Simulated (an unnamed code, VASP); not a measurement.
**Ti2Al6HF: VASP beside the unnamed code**

```
Al Ti F H
1.0
     5.09697    0.00000    0.00000
     2.19616    4.59957    0.00000
     0.00000    0.00000   22.13618
Al Ti F H
6 2 1 1
Direct
  0.50000 0.00000 0.18070
  0.00000 0.50000 0.18070
  0.00000 0.00000 0.24211
  0.00000 0.50000 0.30763
  0.50000 0.00000 0.30763
  0.50000 0.50000 0.36755
  0.50000 0.50000 0.24211
  0.00000 0.00000 0.36466
  0.91858 0.00000 0.46152
  0.08142 0.00000 0.46152
```

Alike in both runs: task single point; functional PBE; k mesh 6 × 6 × 1; occupations gaussian, width 0.1 eV; no spin polarisation.

|  | VASP | unnamed code |
| --- | --- | --- |
| version | VASP 6.6.1 | unnamed code |
| potentials or method | VASP PAW PBE potentials, release 64 (Al, Ti_sv, F, H) | scalar-relativistic, plane waves, PAW |
| plane-wave cutoff (eV) | 520 | 420 |
| valence electrons in the cell | 50 | 50 |

VASP gave:

| Item | Value |
| --- | --- |
| gap on the k mesh at the Fermi level (eV) | none |
| rms of the force components (eV/Å) | 2.750 |
| work function, face that differs most (eV) | 3.26 |

Q: What did the unnamed code give for the same quantities?

A: gap on the k mesh at the Fermi level (eV): none; rms of the force components (eV/Å): 2.376; work function, face that differs most (eV): 3.25.

A gap of «none» marks a metal or a gap that the smearing closes.

Cost of the runs:

|  | VASP | unnamed code |
| --- | --- | --- |
| wall time | not given | 42 s |
| run on | 1 core | 1 thread |
| processor | AMD EPYC 9R45 (Zen 5) | Arm Neoverse V1 |
| launch command | `mpirun -np 1 vasp_std > vasp.out` | `dft run input.yaml --threads 1 --pin off --max-ram 3072MiB --backend cpu --events-out ev --progress --plain --runs-dir out` |

Each time is that of a single run on a shared host, so it is rough. A run may also have computed things that aren't shown. The unnamed code was a development build. These times show the scale of the cost.
